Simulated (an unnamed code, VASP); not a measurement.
## YN: VASP beside the unnamed code

File INCAR:

```
PREC = Accurate
ENCUT = 600
EDIFF = 1E-6
ISMEAR = -1
SIGMA = 0.08
LREAL = False
LASPH = True
NELM = 120
ALGO = Normal
ISIF = 2
LWAVE = False
LCHARG = False
GGA = PE
NBANDS = 15
GGA_COMPAT = False
```

Contents of KPOINTS:

```
regular mesh
0
Gamma
  12 12 12
```

POSCAR

```
YN
1.0
    0.0000000000      2.6126643008      2.6126643008
    2.6126643008      0.0000000000      2.6126643008
    2.6126643008      2.6126643008      0.0000000000
Y N
1 1
Direct
    0.0000000000      0.0000000000      0.0000000000
    0.2500000000      0.2500000000      0.2500000000
```

Input for the unnamed code:

```yaml
crystal:
  lattice:
    - [0.0, 2.6126643008, 2.6126643008]
    - [2.6126643008, 0.0, 2.6126643008]
    - [2.6126643008, 2.6126643008, 0.0]
  atoms:
    - { symbol: "Y", position: [0.0, 0.0, 0.0] }
    - { symbol: "N", position: [0.25, 0.25, 0.25] }
kpoints:
  mp_grid: { grid: [12, 12, 12] }
scf:
  occupations: { method: fermi_dirac, width: 0.08 }
hamiltonian:
  xc: pbe
  pseudopotentials: { kind: all_electron, lapw: { basis_error: 0.001 } }
output:
  forces: true
  stress: true
  eigenvalues: true
```

Change from the starting cell: volume scaled by 0.97.

Alike in both runs: task single point; functional PBE; k mesh 12 × 12 × 12; occupations fermi-dirac, width 0.08 eV; no spin polarisation.

```csv
,VASP,unnamed code
version,VASP 6.6.1,unnamed code
potentials or method,"VASP PAW PBE potentials, release 64 (Y_sv, N), cutoff 600 eV","all-electron LAPW, scalar-relativistic"
```

VASP gave:

- pressure (GPa): 3.4

Which values does the unnamed code return?

Pressure (GPa): 3.6.

The unnamed code ran all-electron here, and VASP with PAW potentials.
